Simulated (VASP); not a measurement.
# SnCl2 in VASP: single point with PBE+D3(BJ)

Aim: the single point of SnCl2 with PBE+D3(BJ).

All numbers are computed with VASP 6.6.1; they aren't measurements. Logs are shortened: lines on timing, memory, paths and dates and some standing lists are left out, and cuts for length are marked.

### Step 1. The cell of the first run

The cell holds a slab with vacuum, 3 atoms: a = 3.117 Å, b = 3.117 Å, c = 32.000 Å, α = 90.00°, β = 90.00°, γ = 120.00°.

### Step 2. Single point, PBE+D3(BJ)

INCAR reads:

```
SYSTEM = SnCl2
  PREC = Accurate
  ENCUT = 400
  EDIFF = 1E-6
  ISMEAR = 0
  SIGMA = 0.1
  LREAL = .FALSE.
  LASPH = .TRUE.
  NELM = 120
  ALGO = Normal
  ISIF = 2
  LWAVE = .FALSE.
  LCHARG = .FALSE.
  LDIPOL = .TRUE.
  IDIPOL = 3
  DIPOL = 0.5 0.5 0.500
  GGA = PE
  IVDW = 12
  NBANDS = 21
  GGA_COMPAT = .FALSE.
  NELMDL = -8
```

KPOINTS reads:

```
Automatic mesh
0
G
  9 9 1
  0 0 0
```

POSCAR reads:

```
SnCl2
1.0
    3.1168738400      0.0000000000      0.0000000000
   -1.5584369200      2.6992919258      0.0000000000
    0.0000000000      0.0000000000     32.0000000000
Sn Cl
1 2
Direct
    0.0000000000      0.0000000000      0.5000000000
    0.3333333333      0.6666666667      0.5457217045
    0.3333333333      0.6666666667      0.4542782955
```

Potentials or basis: VASP PAW PBE potentials, release 64 (Sn_d, Cl).

Started as:

```
$ cat potpaw_PBE.64/Sn_d/POTCAR potpaw_PBE.64/Cl/POTCAR > POTCAR
$ mpirun -np 1 vasp_std > vasp.out
```

OUTCAR:

```text
SYSTEM = SnCl2
   PREC = Accurate
   ENCUT = 400
   EDIFF = 1E-6
   ISMEAR = 0
   LREAL = .FALSE.
   LASPH = .TRUE.
   NELM = 120
   ISIF = 2
   GGA = PE
   IVDW = 12
   NELMDL = -8
 IVDW          = 12

 ion  position               nearest neighbor table
   1  0.000  0.000  0.500-   2 2.32   3 2.32   2 2.32   3 2.32   2 2.32   3 2.32
   2  0.333  0.667  0.546-   1 2.32   1 2.32   1 2.32
   3  0.333  0.667  0.454-   1 2.32   1 2.32   1 2.32

  LATTYP: Found a hexagonal cell.
 ALAT       =     3.1168738400
 C/A-ratio  =    10.2666972238

  Lattice vectors:

 A1 = (   3.1168738400,   0.0000000000,   0.0000000000)
 A2 = (  -1.5584369200,   2.6992919258,   0.0000000000)
 A3 = (   0.0000000000,   0.0000000000,  32.0000000000)

Analysis of symmetry for initial positions (statically):
=====================================================================
 Subroutine PRICEL returns:
 Original cell was already a primitive cell.

 Routine SETGRP: Setting up the symmetry group for a
 hexagonal supercell.

 Subroutine GETGRP returns: Found 12 space group operations
 (whereof 12 operations were pure point group operations)
 out of a pool of 24 trial point group operations.

The static configuration has the point symmetry D_3h.

Analysis of symmetry for dynamics (positions and initial velocities):
=====================================================================
 Subroutine PRICEL returns:
 Original cell was already a primitive cell.

 Routine SETGRP: Setting up the symmetry group for a
 hexagonal supercell.

 Subroutine GETGRP returns: Found 12 space group operations
 (whereof 12 operations were pure point group operations)
 out of a pool of 24 trial point group operations.

The dynamic configuration has the point symmetry D_3h.

 Subroutine INISYM returns: Found 12 space group operations
 (whereof 12 operations are pure point group operations),
 and found     1 'primitive' translations

----------------------------------------------------------------------------------------

                                     Primitive cell

  volume of cell :     269.2273

  direct lattice vectors                    reciprocal lattice vectors
     3.116873840  0.000000000  0.000000000     0.320834288  0.185233763  0.000000000
    -1.558436920  2.699291926  0.000000000     0.000000000  0.370467525  0.000000000
     0.000000000  0.000000000 32.000000000     0.000000000  0.000000000  0.031250000

  length of vectors
     3.116873840  3.116873840 32.000000000     0.370467525  0.370467525  0.031250000

  position of ions in fractional coordinates (direct lattice)
     0.000000000  0.000000000  0.500000000
     0.333333333  0.666666667  0.545721704
     0.333333333  0.666666667  0.454278296

  ion indices of the primitive-cell ions
   primitive index   ion index
                 1           1
                 2           2
                 3           3

----------------------------------------------------------------------------------------

 KPOINTS: Automatic mesh

Automatic generation of k-mesh.
 Grid dimensions read from file:
 generate k-points for:    9    9    1

 Generating k-lattice:

  Cartesian coordinates                     Fractional coordinates (reciprocal lattice)
     0.035648254  0.020581529  0.000000000     0.111111111  0.000000000  0.000000000
     0.000000000  0.041163058  0.000000000     0.000000000  0.111111111  0.000000000
     0.000000000  0.000000000  0.031250000     0.000000000  0.000000000  1.000000000

  Length of vectors
     0.041163058  0.041163058  0.031250000

  Shift w.r.t. Gamma in fractional coordinates (k-lattice)
     0.000000000  0.000000000  0.000000000

 Subroutine IBZKPT returns following result:
 ===========================================

 Found     12 irreducible k-points:

 Following reciprocal coordinates:
            Coordinates               Weight
  0.000000  0.000000  0.000000      1.000000
  0.111111  0.000000  0.000000      6.000000
  0.222222  0.000000  0.000000      6.000000
  0.333333  0.000000  0.000000      6.000000
  0.444444  0.000000  0.000000      6.000000
  0.111111  0.111111  0.000000      6.000000
  0.222222  0.111111  0.000000     12.000000
  0.333333  0.111111  0.000000     12.000000
  0.444444  0.111111  0.000000      6.000000
  0.222222  0.222222  0.000000      6.000000
  0.333333  0.222222  0.000000     12.000000
  0.333333  0.333333  0.000000      2.000000
   k-points           NKPTS =     12   k-points in BZ     NKDIM =     12   number of bands    NBANDS=     21
   number of dos      NEDOS =    301   number of ions     NIONS =      3
   total plane-waves  NPLWV =  84000
   dimension x,y,z NGX =    20 NGY =   20 NGZ =  210
   dimension x,y,z NGXF=    40 NGYF=   40 NGZF=  420
   ions per type =               1   2
   NGX,Y,Z   is equivalent  to a cutoff of  10.67, 10.67, 10.91 a.u.
   NGXF,Y,Z  is equivalent  to a cutoff of  21.33, 21.33, 21.82 a.u.
 SYSTEM =  SnCl2
   PREC   = accura    normal or accurate (medium, high low for compatibility)
   ISTART =      0    job   : 0-new  1-cont  2-samecut
   ICHARG =      2    charge: 1-file 2-atom 10-const
   ISPIN  =      1    spin polarized calculation?
   LNONCOLLINEAR =      F non collinear calculations
   LSORBIT =      F    spin-orbit coupling
   LASPH  =      T    aspherical Exc in radial PAW
   ENCUT  =  400.0 eV  29.40 Ry    5.42 a.u.   5.08  5.08 52.18*2*pi/ulx,y,z
   NELM   =    120;   NELMIN=  2; NELMDL= -8     # of ELM steps
   EDIFF  = 0.1E-05   stopping-criterion for ELM
   LREAL  =      F    real-space projection
   EDIFFG = 0.1E-04   stopping-criterion for IOM
   NSW    =      0    number of steps for IOM
   IBRION =     -1    ionic relax: 0-MD 1-quasi-New 2-CG
   NFREE  =      0    steps in history (QN), initial steepest desc. (CG)
   ISIF   =      2    stress and relaxation
   ISYM   =      2    0-nonsym 1-usesym 2-fastsym
   POTIM  = 0.5000    time-step for ionic-motion
   TEBEG  =    0.0;   TEEND  =   0.0 temperature during run
   PSTRESS=    0.0 pullay stress
   NELECT =      28.0000    total number of electrons
   NUPDOWN=      -1.0000    fix difference up-down
   EMIN   =  10.00;   EMAX   =-10.00  energy-range for DOS
   EFERMI =   0.00;   METHOD = LEGACY
   ISMEAR =     0;   SIGMA  =   0.10  broadening in eV -4-tet -1-fermi 0-gaus
   EFERMI_NEDOS =   21; number of points for ismear=-14 and -15
   IALGO  =     38    algorithm
   IMIX   =      4    mixing-type and parameters
     AMIX     =   0.40;   BMIX     =  1.00
     AMIX_MAG =   1.60;   BMIX_MAG =  1.00
  volume/ion in A,a.u.               =      89.74       605.61
  Fermi-wavevector in a.u.,A,eV,Ry     =   0.769877  1.454856  8.064310  0.592710
  Thomas-Fermi vector in A             =   1.870960
   LORBIT       =      0    0 simple, 1 ext, 2 COOP (PROOUT), +10 PAW based schemes
   GGA     = PE    functional components
   LHFCALC =     F    Hartree Fock is set to
   AEXX    =    0.0000 exact exchange contribution
   IVDW    =    12    specifies the selected vdW correction
   LEPSILON=     F    determine dielectric tensor
   LRPA    =     F    only Hartree local field effects (RPA)
 non-spin polarized calculation
 Gauss-broadening in eV      SIGMA  =   0.10
  energy-cutoff  :      400.00
  volume of cell :      269.23
 maximum number of plane-waves:      4927
   NGX = 11   NGY = 11   NGZ =105

 dipolmoment           0.000000      0.000000      0.000000 electrons x Angstroem

 number of electron      28.0000015 magnetization

 dipolmoment           0.000000      0.000000     -0.000000 electrons x Angstroem

 Free energy of the ion-electron system (eV)
  ---------------------------------------------------
  ext. energy  EPLUGINS =         0.00000000
  ---------------------------------------------------
  free energy    TOTEN  =        -2.88112997 eV

  energy without entropy =       -2.87368116  energy(sigma->0) =       -2.87740557

 E-fermi :  -0.8571     XC(G=0):  -2.3916

 val. band max:       -0.9245352995   @ k =   0.1111   0.1111   0.0000
 cond. band min:      -0.7282619533   @ k =   0.4444   0.0000   0.0000
 fundamental gap:      0.1962733462
 Fermi energy:        -0.8570593790

 k-point     1 :       0.0000    0.0000    0.0000
  band No.  band energies     occupation
      1     -24.2656      2.00000
      2     -24.2350      2.00000
      3     -24.2350      2.00000
      4     -24.1109      2.00000
      5     -24.1109      2.00000
      6     -22.4185      2.00000
[... 13 lines left out ...]
     20       3.2595      0.00000
     21       3.4928      0.00000

 k-point     2 :       0.1111    0.0000    0.0000
  band No.  band energies     occupation
      1     -24.2963      2.00000
      2     -24.2217      2.00000
      3     -24.1995      2.00000
      4     -24.1934      2.00000
      5     -24.1200      2.00000
      6     -22.2029      2.00000
[... 13 lines left out ...]
     20       3.2913      0.00000
     21       3.5088      0.00000

 k-point     3 :       0.2222    0.0000    0.0000
  band No.  band energies     occupation
      1     -24.4000      2.00000
      2     -24.3929      2.00000
      3     -24.1516      2.00000
      4     -24.1428      2.00000
      5     -24.0860      2.00000
      6     -21.6076      2.00000
[... 13 lines left out ...]
     20       3.9704      0.00000
     21       4.2166      0.00000
[... 169 lines left out ...]
 k-point    11 :       0.3333    0.2222    0.0000
  band No.  band energies     occupation
      1     -24.6535      2.00000
      2     -24.4506      2.00000
      3     -24.2702      2.00000
      4     -24.0499      2.00000
      5     -23.9677      2.00000
      6     -19.7821      2.00000
[... 13 lines left out ...]
     20       6.7403      0.00000
     21       6.9355      0.00000

 k-point    12 :       0.3333    0.3333    0.0000
  band No.  band energies     occupation
      1     -24.6500      2.00000
      2     -24.4068      2.00000
      3     -24.3062      2.00000
      4     -24.0297      2.00000
      5     -24.0220      2.00000
      6     -19.5660      2.00000
[... 13 lines left out ...]
     20       6.3981      0.00000
     21       6.5062      0.00000

------------------------ aborting loop because EDIFF is reached ----------------------------------------

 vacuum level on the upper side and lower side of the slab       (xc-potential included)        -0.015        -0.015

 Edisp (eV)   -0.84307

 E8    (eV) :    -0.3608

  FORCE on cell =-STRESS in cart. coord.  units (eV):
  Direction    XX          YY          ZZ          XY          YZ          ZX
  --------------------------------------------------------------------------------------
  -------------------------------------------------------------------------------------
  Total      22.28532    22.28532    29.37241     0.00000     0.00000    -0.00000
  in kB     132.62040   132.62040   174.79585     0.00000     0.00000    -0.00000
  external pressure =      146.68 kB  Pullay stress =        0.00 kB

 VOLUME and BASIS-vectors are now :
 -----------------------------------------------------------------------------
  energy-cutoff  :      400.00
  volume of cell :      269.23
      direct lattice vectors                 reciprocal lattice vectors
     3.116873840  0.000000000  0.000000000     0.320834288  0.185233763  0.000000000
    -1.558436920  2.699291926  0.000000000     0.000000000  0.370467525  0.000000000
     0.000000000  0.000000000 32.000000000     0.000000000  0.000000000  0.031250000

 POSITION                                       TOTAL-FORCE (eV/Angst)
 -----------------------------------------------------------------------------------
      0.00000      0.00000     16.00000        -0.000000      0.000000      0.000000
     -0.00000      1.79953     17.46309         0.000000     -0.000000     10.055225
     -0.00000      1.79953     14.53691         0.000000     -0.000000    -10.055225
 -----------------------------------------------------------------------------------
    total drift:                                0.000000     -0.000000     -0.000000

  FREE ENERGIE OF THE ION-ELECTRON SYSTEM (eV)
  ---------------------------------------------------
  free  energy   TOTEN  =        -3.7242027800 eV

  energy  without entropy=       -3.7167539715  energy(sigma->0) =       -3.72047838

 vacuum level on the upper side and lower side of the slab         2.686         2.686
```

Wall time 1.9 min (1 thread of Intel Xeon 8481C, shared host); peak memory 0.29 GiB.

Results:

```yaml
Free_energy: -3.7242 eV
Largest_force: 10.055 eV/Å
Band_gap_on_the_k_mesh: zero (bands 14 and 15 overlap by 0.30 eV)
Dispersion_energy_per_atom: -0.281 eV
```

Forces on the atoms (eV/Å):
```
Sn    0.000   0.000   0.000
Cl    0.000   0.000  10.055
Cl    0.000   0.000 -10.055
```

Levels at points of the mesh, in eV from the Fermi level:
```tsv
k point	band 12	band 13	band 14	band 15	band 16	band 17
(0.00, 0.00, 0.00)	-4.63	-4.63	-1.28	2.82	2.82	3.40
```

Caveat: spin-orbit coupling is left out, which moves the levels of the heavy elements.

The gap in the log of VASP goes by the Fermi energy; the results here count the filled bands.